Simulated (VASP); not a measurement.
# Na3GeBH2 (P4/mmm) in VASP: relaxation of cell and atoms with PBE

Aim: the relaxation of cell and atoms of Na3GeBH2 with PBE.

Everything below comes from runs of VASP 6.6.1. Logs are shortened: lines on timing, memory, paths and dates and some standing lists are left out, and cuts for length are marked.

## (1) The cell of the first run

The structure is tetragonal, space group P4/mmm (No. 123). Conventional cell: a = 4.805 Å, b = 4.805 Å, c = 4.478 Å, α = 90.00°, β = 90.00°, γ = 90.00°. Within 3.4 Å of Na (site symmetry mmm) lie 6 Na at 2.40 to 3.40 Å and 4 H at 2.45 Å and 4 Ge at 3.28 Å and 4 B at 3.28 Å. Within 3.0 Å of Na (site symmetry 4/mmm) lie 2 B at 2.24 Å and 4 Na at 2.40 Å. Ge (site symmetry 4/mmm) has 2 H at 1.76 Å within 2.3 Å. Within 3.0 Å of B (site symmetry 4/mmm) lie 2 Na at 2.24 Å. H (site symmetry 4mm) has 1 H at 0.95 Å within 1.3 Å.

The cell was generated, and may not be a known phase.

## (2) Relaxation of cell and atoms, PBE

Input file INCAR:

```
PREC = Accurate
ENCUT = 500
EDIFF = 1E-7
ISMEAR = 0
SIGMA = 0.15
LREAL = F
LASPH = T
NELM = 120
ALGO = Normal
ISIF = 3
LWAVE = F
LCHARG = F
GGA = PE
IBRION = 2
NSW = 36
EDIFFG = -0.08
GGA_COMPAT = F
NELMIN = 4
```

Input file KPOINTS:

```
Automatic mesh
0
Gamma
  3 3 3
```

Input file POSCAR:

```
Na3GeBH2
1.0
    4.8047509400      0.0000000000      0.0000000000
    0.0000000000      4.8047509400      0.0000000000
    0.0000000000      0.0000000000      4.4780695500
Na Ge B H
3 1 1 2
Direct
    0.5000000000      0.0000000000      0.0000000000
    0.0000000000      0.5000000000      0.0000000000
    0.0000000000      0.0000000000      0.0000000000
    0.5000000000      0.5000000000      0.5000000000
    0.0000000000      0.0000000000      0.5000000000
    0.5000000000      0.5000000000      0.1060102300
    0.5000000000      0.5000000000      0.8939897700
```

Potentials or basis: VASP PAW PBE potentials, release 64 (Na_pv, Ge_d, B, H).

Started as:

```bash
$ cat potpaw_PBE.64/Na_pv/POTCAR potpaw_PBE.64/Ge_d/POTCAR potpaw_PBE.64/B/POTCAR potpaw_PBE.64/H/POTCAR > POTCAR
$ mpirun -np 1 vasp_std > vasp.out
```

OUTCAR:

```text
PREC = Accurate
   ENCUT = 500
   EDIFF = 1E-7
   ISMEAR = 0
   LREAL = F
   LASPH = T
   NELM = 120
   ISIF = 3
   GGA = PE
   IBRION = 2
   NSW = 36
   EDIFFG = -0.08
   NELMIN = 4

 ion  position               nearest neighbor table
   1  0.500  0.000  0.000-   3 2.40   3 2.40
   2  0.000  0.500  0.000-   3 2.40   3 2.40
   3  0.000  0.000  0.000-   5 2.24   5 2.24   1 2.40   2 2.40   2 2.40   1 2.40
   4  0.500  0.500  0.500-   6 1.76   7 1.76
   5  0.000  0.000  0.500-   3 2.24   3 2.24
   6  0.500  0.500  0.106-   4 1.76
   7  0.500  0.500  0.894-   4 1.76

  LATTYP: Found a simple tetragonal cell.
 ALAT       =     4.8047509400
 C/A-ratio  =     0.9320086735

  Lattice vectors:

 A1 = (   4.8047509400,   0.0000000000,   0.0000000000)
 A2 = (   0.0000000000,   4.8047509400,   0.0000000000)
 A3 = (   0.0000000000,   0.0000000000,   4.4780695500)

Analysis of symmetry for initial positions (statically):
=====================================================================
 Subroutine PRICEL returns:
 Original cell was already a primitive cell.

 Routine SETGRP: Setting up the symmetry group for a
 simple tetragonal supercell.

 Subroutine GETGRP returns: Found 16 space group operations
 (whereof 16 operations were pure point group operations)
 out of a pool of 16 trial point group operations.

The static configuration has the point symmetry D_4h.

Analysis of symmetry for dynamics (positions and initial velocities):
=====================================================================
 Subroutine PRICEL returns:
 Original cell was already a primitive cell.

 Routine SETGRP: Setting up the symmetry group for a
 simple tetragonal supercell.

 Subroutine GETGRP returns: Found 16 space group operations
 (whereof 16 operations were pure point group operations)
 out of a pool of 16 trial point group operations.

The dynamic configuration has the point symmetry D_4h.

 Subroutine INISYM returns: Found 16 space group operations
 (whereof 16 operations are pure point group operations),
 and found     1 'primitive' translations

----------------------------------------------------------------------------------------

                                     Primitive cell

  volume of cell :     103.3791

  direct lattice vectors                    reciprocal lattice vectors
     4.804750940  0.000000000  0.000000000     0.208127333  0.000000000  0.000000000
     0.000000000  4.804750940  0.000000000     0.000000000  0.208127333  0.000000000
     0.000000000  0.000000000  4.478069550     0.000000000  0.000000000  0.223310511

  length of vectors
     4.804750940  4.804750940  4.478069550     0.208127333  0.208127333  0.223310511

  position of ions in fractional coordinates (direct lattice)
     0.500000000  0.000000000  0.000000000
     0.000000000  0.500000000  0.000000000
     0.000000000  0.000000000  0.000000000
     0.500000000  0.500000000  0.500000000
     0.000000000  0.000000000  0.500000000
     0.500000000  0.500000000  0.106010230
     0.500000000  0.500000000  0.893989770

  ion indices of the primitive-cell ions
   primitive index   ion index
                 1           1
                 2           2
                 3           3
                 4           4
                 5           5
                 6           6
                 7           7

----------------------------------------------------------------------------------------

 KPOINTS: Automatic mesh

Automatic generation of k-mesh.
 Grid dimensions read from file:
 generate k-points for:    3    3    3

 Generating k-lattice:

  Cartesian coordinates                     Fractional coordinates (reciprocal lattice)
     0.069375778  0.000000000  0.000000000     0.333333333  0.000000000  0.000000000
     0.000000000  0.069375778  0.000000000     0.000000000  0.333333333  0.000000000
     0.000000000  0.000000000  0.074436837     0.000000000  0.000000000  0.333333333

  Length of vectors
     0.069375778  0.069375778  0.074436837

  Shift w.r.t. Gamma in fractional coordinates (k-lattice)
     0.000000000  0.000000000  0.000000000

 Subroutine IBZKPT returns following result:
 ===========================================

 Found      6 irreducible k-points:

 Following reciprocal coordinates:
            Coordinates               Weight
  0.000000  0.000000  0.000000      1.000000
  0.333333  0.000000  0.000000      4.000000
  0.333333  0.333333  0.000000      4.000000
  0.000000  0.000000  0.333333      2.000000
  0.333333  0.000000  0.333333      8.000000
  0.333333  0.333333  0.333333      8.000000
   k-points           NKPTS =      6   k-points in BZ     NKDIM =      6   number of bands    NBANDS=     24
   number of dos      NEDOS =    301   number of ions     NIONS =      7
   total plane-waves  NPLWV =  46656
   dimension x,y,z NGX =    36 NGY =   36 NGZ =   36
   dimension x,y,z NGXF=    72 NGYF=   72 NGZF=   72
   ions per type =               3   1   1   2
   NGX,Y,Z   is equivalent  to a cutoff of  12.46, 12.46, 13.36 a.u.
   NGXF,Y,Z  is equivalent  to a cutoff of  24.91, 24.91, 26.73 a.u.
 SYSTEM =  unknown system
   PREC   = accura    normal or accurate (medium, high low for compatibility)
   ISTART =      0    job   : 0-new  1-cont  2-samecut
   ICHARG =      2    charge: 1-file 2-atom 10-const
   ISPIN  =      1    spin polarized calculation?
   LNONCOLLINEAR =      F non collinear calculations
   LSORBIT =      F    spin-orbit coupling
   LASPH  =      T    aspherical Exc in radial PAW
   ENCUT  =  500.0 eV  36.75 Ry    6.06 a.u.   8.76  8.76  8.16*2*pi/ulx,y,z
   NELM   =    120;   NELMIN=  4; NELMDL= -5     # of ELM steps
   EDIFF  = 0.1E-06   stopping-criterion for ELM
   LREAL  =      F    real-space projection
   EDIFFG = -.8E-01   stopping-criterion for IOM
   NSW    =     36    number of steps for IOM
   IBRION =      2    ionic relax: 0-MD 1-quasi-New 2-CG
   NFREE  =      1    steps in history (QN), initial steepest desc. (CG)
   ISIF   =      3    stress and relaxation
   ISYM   =      2    0-nonsym 1-usesym 2-fastsym
   POTIM  = 0.5000    time-step for ionic-motion
   TEBEG  =    0.0;   TEEND  =   0.0 temperature during run
   PSTRESS=    0.0 pullay stress
   NELECT =      40.0000    total number of electrons
   NUPDOWN=      -1.0000    fix difference up-down
   EMIN   =  10.00;   EMAX   =-10.00  energy-range for DOS
   EFERMI =   0.00;   METHOD = LEGACY
   ISMEAR =     0;   SIGMA  =   0.15  broadening in eV -4-tet -1-fermi 0-gaus
   EFERMI_NEDOS =   21; number of points for ismear=-14 and -15
   IALGO  =     38    algorithm
   IMIX   =      4    mixing-type and parameters
     AMIX     =   0.40;   BMIX     =  1.00
     AMIX_MAG =   1.60;   BMIX_MAG =  1.00
  volume/ion in A,a.u.               =      14.77        99.66
  Fermi-wavevector in a.u.,A,eV,Ry     =   1.192936  2.254323 19.362414  1.423097
  Thomas-Fermi vector in A             =   2.328963
   LORBIT       =      0    0 simple, 1 ext, 2 COOP (PROOUT), +10 PAW based schemes
   GGA     = PE    functional components
   LHFCALC =     F    Hartree Fock is set to
   AEXX    =    0.0000 exact exchange contribution
   IVDW    =     0    specifies the selected vdW correction
   LEPSILON=     F    determine dielectric tensor
   LRPA    =     F    only Hartree local field effects (RPA)
 conjugate gradient relaxation of ions
 non-spin polarized calculation
 Gauss-broadening in eV      SIGMA  =   0.15
  energy-cutoff  :      500.00
  volume of cell :      103.38
 maximum number of plane-waves:      2633
 NGX is ok and might be reduce to    36

--------------------------------------- Ionic step        1  -------------------------------------------

 number of electron      39.9999937 magnetization

 Free energy of the ion-electron system (eV)
  ---------------------------------------------------
  ext. energy  EPLUGINS =         0.00000000
  ---------------------------------------------------
  free energy    TOTEN  =       -15.41530989 eV

  energy without entropy =      -15.41505038  energy(sigma->0) =      -15.41518014

------------------------ aborting loop because EDIFF is reached ----------------------------------------

  FORCE on cell =-STRESS in cart. coord.  units (eV):
  Direction    XX          YY          ZZ          XY          YZ          ZX
  --------------------------------------------------------------------------------------
  -------------------------------------------------------------------------------------
  Total        4.3880334      4.3880334      3.8176621      0.0000000     -0.0000000      0.0000000
  in kB       68.0061058     68.0061058     59.1664443      0.0000000     -0.0000000      0.0000000
  external PRESSURE =      65.0595520 kB  Pullay stress =       0.0000000 kB

 VOLUME and BASIS-vectors are now :
 -----------------------------------------------------------------------------
  energy-cutoff  :      500.00
  volume of cell :      103.38
      direct lattice vectors                 reciprocal lattice vectors
     4.804750940  0.000000000  0.000000000     0.208127333  0.000000000  0.000000000
     0.000000000  4.804750940  0.000000000     0.000000000  0.208127333  0.000000000
     0.000000000  0.000000000  4.478069550     0.000000000  0.000000000  0.223310511
[... 206 lines left out ...]
 POSITION                                       TOTAL-FORCE (eV/Angst)
 -----------------------------------------------------------------------------------
      2.66233      0.00000      0.00000         0.000000     -0.000000      0.000000
      0.00000      2.66233      0.00000         0.000000     -0.000000      0.000000
      0.00000     -0.00000      0.00000         0.000000     -0.000000      0.000000
      2.66233      2.66233      2.31443         0.000000     -0.000000      0.000000
      0.00000     -0.00000      2.31443         0.000000     -0.000000      0.000000
      2.66233      2.66233      0.45180         0.000000     -0.000000      0.232289
      2.66233      2.66233      4.17706        -0.000000      0.000000     -0.232289
 -----------------------------------------------------------------------------------
    total drift:                                0.000000      0.000000     -0.000000

  FREE ENERGIE OF THE ION-ELECTRON SYSTEM (eV)
  ---------------------------------------------------
  free  energy   TOTEN  =       -15.9201873216 eV

  energy  without entropy=      -15.9054702873  energy(sigma->0) =      -15.91282880

--------------------------------------- Ionic step        7  -------------------------------------------

 number of electron      40.0000065 magnetization

 Free energy of the ion-electron system (eV)
  ---------------------------------------------------
  ext. energy  EPLUGINS =         0.00000000
  ---------------------------------------------------
  free energy    TOTEN  =       -15.92633672 eV

  energy without entropy =      -15.90837118  energy(sigma->0) =      -15.91735395

 E-fermi :   1.3170     XC(G=0):  -8.0011

 val. band max:        1.1724219926   @ k =   0.3333   0.0000   0.3333
 cond. band min:       1.4169485432   @ k =   0.3333   0.0000   0.0000
 fundamental gap:      0.2445265506
 Fermi energy:         1.3169900807

 k-point     1 :       0.0000    0.0000    0.0000
  band No.  band energies     occupation
      1     -23.8982      2.00000
      2     -23.8982      2.00000
      3     -23.7352      2.00000
      4     -23.7352      2.00000
      5     -23.6790      2.00000
      6     -23.6730      2.00000
[... 16 lines left out ...]
     23       3.2186      0.00000
     24       3.2186      0.00000
[... 155 lines left out ...]
 POSITION                                       TOTAL-FORCE (eV/Angst)
 -----------------------------------------------------------------------------------
      2.68231      5.36461      0.00000         0.000000     -0.000000      0.000000
      0.00000      2.68231      4.63288         0.000000     -0.000000      0.000000
      0.00000      5.36461      0.00000         0.000000      0.000000      0.000000
      2.68231      2.68231      2.31644         0.000000     -0.000000      0.000000
      0.00000      5.36461      2.31644         0.000000      0.000000      0.000000
      2.68231      2.68231      0.46294        -0.000000     -0.000000      0.008396
      2.68231      2.68231      4.16994         0.000000      0.000000     -0.008396
 -----------------------------------------------------------------------------------
    total drift:                                0.000000      0.000000      0.000000

  FREE ENERGIE OF THE ION-ELECTRON SYSTEM (eV)
  ---------------------------------------------------
  free  energy   TOTEN  =       -15.9263367195 eV

  energy  without entropy=      -15.9083711834  energy(sigma->0) =      -15.91735395

 reached required accuracy - stopping structural energy minimisation
```

Wall time 83 s (1 thread of Intel Xeon 8481C, shared host); peak memory 0.22 GiB.

What came out:

* Free energy: -15.9263 eV
* Relaxed volume: 19.05 Å³/atom
* Relaxed cell: a = 5.365 Å, b = 5.365 Å, c = 4.633 Å, α = 90.00°, β = 90.00°, γ = 90.00°
* Space group after relaxing (to 0.1 Å): P4/mmm (No. 123)
* Energy gained by relaxing: 73.0 meV/atom
* Ionic steps: 7
* Pressure after relaxing: 0.2 GPa
* Largest force after relaxing: 0.008 eV/Å
* Band gap on the k mesh: 0.24 eV (least direct gap 0.66 eV)

Forces on the atoms (eV/Å):
```
Na   0.000  0.000  0.000
Na   0.000  0.000  0.000
Na   0.000  0.000  0.000
Ge   0.000  0.000  0.000
B    0.000  0.000  0.000
H    0.000  0.000  0.008
H    0.000  0.000 -0.008
```

The path:
```csv
step,energy change (eV),largest force (eV/Å),pressure (GPa),volume (Å³)
1,0.0000,0.0248,6.51,103.38
2,-0.2722,0.2066,2.98,112.61
3,-0.3836,0.3985,0.27,123.10
4,-0.3871,0.4356,-0.13,125.23
5,-0.4966,0.0059,0.24,129.63
6,-0.5049,0.2323,0.44,131.24
7,-0.5110,0.0084,0.15,133.33
```

Final structure:
```
Na Ge B H
1.0
     5.36461    0.00000    0.00000
     0.00000    5.36461    0.00000
     0.00000    0.00000    4.63288
Na Ge B H
3 1 1 2
Direct
  0.50000 0.00000 0.00000
  0.00000 0.50000 0.00000
  0.00000 0.00000 0.00000
  0.50000 0.50000 0.50000
  0.00000 0.00000 0.50000
  0.50000 0.50000 0.09992
  0.50000 0.50000 0.90008
```

Caveat: the k points lie up to 0.45 Å⁻¹ apart in the final cell; the volume moved by over 15 % at a fixed basis, so the end points are rough.
